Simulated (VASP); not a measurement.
# NiH3: single point with PBE

NiH3:

```
CELL_PARAMETERS angstrom
2.92915 0.00000 0.00000
-1.46457 2.53672 0.00000
0.00000 0.00000 5.56439
ATOMIC_POSITIONS crystal
Ni 0.33333 0.66667 0.25000
Ni 0.66667 0.33333 0.75000
H 0.00000 0.00000 0.25000
H 0.00000 0.00000 0.75000
H 0.33333 0.66667 0.56184
H 0.66667 0.33333 0.06184
H 0.33333 0.66667 0.93816
H 0.66667 0.33333 0.43816
```

The cell was generated, and may not be a known phase.

```json
{"Program": "VASP 6.6.1", "Task": "single point", "Functional": "PBE", "Potentials or basis": "VASP PAW PBE potentials, release 64 (Ni, H)", "Cutoff": "600 eV", "k mesh": "4 × 4 × 2", "Occupations": "gaussian, width 0.15 eV", "Spin": "collinear spin, ferromagnetic start", "Starting moments": "[2.0, 2.0, 0.0, 0.0, 0.0, 0.0, 0.0, 0.0] μB"}
```

| Item | Value |
| --- | --- |
| Pressure | -0.1 GPa |
| Largest force | 0.012 eV/Å |
| Band gap on the k mesh | zero (filled and empty bands overlap) |
| Net moment | 0.00 μB per cell |
| Valence electrons inside the program's atomic spheres | Ni 9.41; H 0.55, 0.47 (each value once) |

Forces on the atoms (eV/Å):
```
Ni   0.000  0.000  0.000
Ni   0.000  0.000  0.000
H    0.000  0.000  0.000
H    0.000  0.000  0.000
H    0.000  0.000 -0.012
H    0.000  0.000 -0.012
H    0.000  0.000  0.012
H    0.000  0.000  0.012
```

Stress tensor (GPa, compression positive):
```
 0.14  0.00  0.00
 0.00  0.14  0.00
 0.00  0.00 -0.71
```

Levels at points of the mesh, in eV from the Fermi level:
Spin up:
| k point | band 11 | band 12 | band 13 | band 14 | band 15 | band 16 |
| --- | --- | --- | --- | --- | --- | --- |
| (0.00, 0.00, 0.00) | -2.38 | -2.38 | -1.97 | 2.71 | 3.22 | 3.70 |
| (0.50, 0.00, 0.00) | -2.21 | -2.19 | -1.48 | -0.64 | 0.85 | 2.09 |
| (0.00, 0.00, 0.50) | -2.50 | -2.50 | 0.18 | 0.18 | 3.26 | 3.26 |
| (0.50, 0.00, 0.50) | -2.20 | -2.20 | -0.87 | -0.87 | 2.78 | 2.78 |
Spin down:
| k point | band 10 | band 11 | band 12 | band 13 | band 14 | band 15 | band 16 | band 17 |
| --- | --- | --- | --- | --- | --- | --- | --- | --- |
| (0.00, 0.00, 0.00) | -2.67 | -2.38 | -2.38 | -1.97 | 2.71 | 3.22 | 3.70 | 10.77 |
| (0.50, 0.00, 0.00) | -2.29 | -2.21 | -2.19 | -1.48 | -0.64 | 0.85 | 2.09 | 4.15 |
| (0.00, 0.00, 0.50) | -2.50 | -2.50 | -2.50 | 0.18 | 0.18 | 3.26 | 3.26 | 10.86 |
| (0.50, 0.00, 0.50) | -2.66 | -2.20 | -2.20 | -0.87 | -0.87 | 2.78 | 2.78 | 5.34 |

Run time: 48 s on 1 thread of Intel Xeon 8259CL, with other jobs on the host, peak memory 0.19 GiB.

Caveat: the k points lie up to 0.62 Å⁻¹ apart, too coarse for converged energies and pressures of a metal; the moments typed at the start vanished in this run.
